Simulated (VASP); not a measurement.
Set up this calculation in VASP 6.6.1, as the native input.

```yaml
Task: single point
Functional: PBE
Potentials_or_basis: VASP PAW PBE potentials, release 64 (Al, In_d, N)
Cutoff: 600 eV
k_mesh: 3 × 3 × 4
Occupations: gaussian, width 0.15 eV
Spin: no spin polarisation
Dipole_correction: no
Further_INCAR_settings: ALGO = Normal; EDIFF = 1e-06; NBANDS = 26
```

The structure of Al2InN3 lies in POSCAR:

```
Al2InN3
1.0
    2.4979426970     -5.0597752635      0.0000000000
    2.4979426970      5.0597752635      0.0000000000
    0.0000000000      0.0000000000      2.7977511328
Al In N
2 1 3
Direct
    0.1863640607      0.8136359393      0.0000000000
    0.8136359393      0.1863640607      0.0000000000
    0.5000000000      0.5000000000      0.0000000000
    0.0000000000      0.0000000000      0.0000000000
    0.5000000000      0.0000000000      0.5000000000
    0.0000000000      0.5000000000      0.5000000000
```

The cell was generated, and may not be a known phase.

These files were run (other wordings do the same):

INCAR

```
PREC = Accurate ; ENCUT = 600
EDIFF = 1E-6 ; ISMEAR = 0
SIGMA = 0.15 ; LREAL = False
LASPH = True ; NELM = 120
ALGO = Normal ; ISIF = 2
LWAVE = False ; LCHARG = False
GGA = PE ; NBANDS = 26
GGA_COMPAT = False
```

KPOINTS

```
regular mesh
0
Gamma
  3 3 4
```

Potentials or basis: VASP PAW PBE potentials, release 64 (Al, In_d, N).

Run with:

```sh
$ cat potpaw_PBE.64/Al/POTCAR potpaw_PBE.64/In_d/POTCAR potpaw_PBE.64/N/POTCAR > POTCAR
$ mpirun -np 1 vasp_std > vasp.out
```

It gave:

| Quantity | Value |
| --- | --- |
| Pressure | -0.3 GPa |
| Largest force | 0.014 eV/Å |
| Band gap on the k mesh | zero (bands 17 and 18 overlap by 0.68 eV) |

Caveat: the k points lie up to 0.56 Å⁻¹ apart, too coarse for converged energies and pressures of a metal; semilocal functionals underestimate gaps, and a narrow one can read as zero; spin-orbit coupling is left out, which moves the levels of the heavy elements.

Run time: 30 s on 1 thread of Intel Xeon 8481C, with other jobs on the host, peak memory 0.23 GiB.
